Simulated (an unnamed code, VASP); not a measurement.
## Two plane-wave programs on CoSi

```
CELL_PARAMETERS angstrom
4.42925 0.00000 0.00000
0.00000 4.42925 0.00000
0.00000 0.00000 4.42925
ATOMIC_POSITIONS crystal
Co 0.14449 0.14449 0.14449
Co 0.35551 0.85551 0.64449
Co 0.64449 0.35551 0.85551
Co 0.85551 0.64449 0.35551
Si 0.84292 0.84292 0.84292
Si 0.65708 0.15708 0.34292
Si 0.34292 0.65708 0.15708
Si 0.15708 0.34292 0.65708
```

Alike in both runs: functional PBEsol; k mesh 8 × 8 × 8; occupations gaussian, width 0.1 eV; no spin polarisation.

The unnamed code relaxed the structure, and its values are those at the end. VASP's run is a single point on that final structure, the one shown.

|  | VASP | unnamed code |
| --- | --- | --- |
| version | VASP 6.6.1 | unnamed code |
| potentials or method | VASP PAW PBE potentials, release 64 (Co, Si) | scalar-relativistic, plane waves, PAW |
| plane-wave cutoff (eV) | 520 | 420 |
| valence electrons in the cell | 52 | 84 |

```csv
,VASP,unnamed code,unnamed code less VASP
gap on the k mesh at the Fermi level (eV),none,none,-
pressure (GPa),-6.5,-6.7,-0.18
rms of the force components (eV/Å),0.005,0.003,-0.0020
```

VASP's potentials were made for PBE, not for PBEsol. A gap of «none» marks a metal or a gap that the smearing closes. VASP's potentials hold 52 valence electrons a cell and the unnamed code's 84, so a difference there can come from the potentials and not from the codes. The unnamed code's warnings: stress scf threshold loose.

Run times:

- unnamed code: 24 s of wall time on 2 threads of an AMD EPYC 7R43 (Zen 3), started by `dft run input.yaml --threads 2 --pin off --max-ram 5120MiB --backend cpu --events-out ev --progress --plain --runs-dir out`.

Each run was timed once on a shared host, so it is rough. The unnamed code's time covers its whole relaxation, of 3 steps. The unnamed code was a development build.
